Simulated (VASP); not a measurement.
**La: relaxation of cell and atoms with PBE**

The system is La.

```
La
1.0
     0.00000    2.42756    2.42756
     2.42756    0.00000    2.42756
     2.42756    2.42756    0.00000
La
1
Direct
  0.00000 0.00000 0.00000
```

This isn't the form of La at room conditions, which is double hcp.

```json
{"Program": "VASP 6.6.1", "Task": "relaxation of cell and atoms", "Functional": "PBE", "Potentials or basis": "VASP PAW PBE potentials, release 64 (La)", "Cutoff": "600 eV", "k mesh": "13 × 13 × 13", "Occupations": "fermi-dirac, width 0.08 eV", "Spin": "no spin polarisation", "Dipole correction": "no", "Further INCAR settings": "ALGO = Normal; EDIFF = 1e-06; IBRION = 2; EDIFFG = -0.005; NSW = 100; ISIF = 3"}
```

```json
{
 "Relaxed volume": "36.95 Å³/atom",
 "Relaxed cell": "a = 3.738 Å, b = 3.738 Å, c = 3.738 Å, α = 60.00°, β = 60.00°, γ = 60.00°",
 "Space group after relaxing (to 0.1 Å)": "Fm-3m (No. 225)",
 "Energy gained by relaxing": "196.9 meV/atom",
 "Ionic steps": "4",
 "Pressure after relaxing": "0.0 GPa",
 "Band gap on the k mesh": "zero (an odd number of electrons rules out a gap without spin polarisation)"
}
```

Step by step:
```
step  energy change (eV)  largest force (eV/Å)  pressure (GPa)  volume (Å³)
   1              0.0000                0.0000            9.16        28.61
   2             -0.1947                0.0000            0.68        35.94
   3             -0.1968                0.0000           -0.14        37.16
   4             -0.1969                0.0000            0.02        36.95
```

Final structure:
```
La
1.0
     0.00000    2.64349    2.64349
     2.64349    0.00000    2.64349
     2.64349    2.64349    0.00000
La
1
Direct
  0.00000 0.00000 0.00000
```

Levels at points of the mesh, in eV from the Fermi level:
```csv
k point,band 1,band 2,band 3,band 4,band 5,band 6,band 7,band 8,band 9
"(0.00, 0.00, 0.00)",-32.85,-15.83,-15.83,-15.83,-3.17,1.32,1.50,1.50,1.50
```

Run time: 85 s on 1 thread of Intel(R) Xeon(R) Platinum 8124M CPU @ 3.00GHz (Skylake/Cascade Lake) (shared host), peak memory 0.2 GiB.

Caveat: the volume moved by over 15 % at a fixed basis, so the end points are rough; spin-orbit coupling is left out, which moves the levels of the heavy elements.
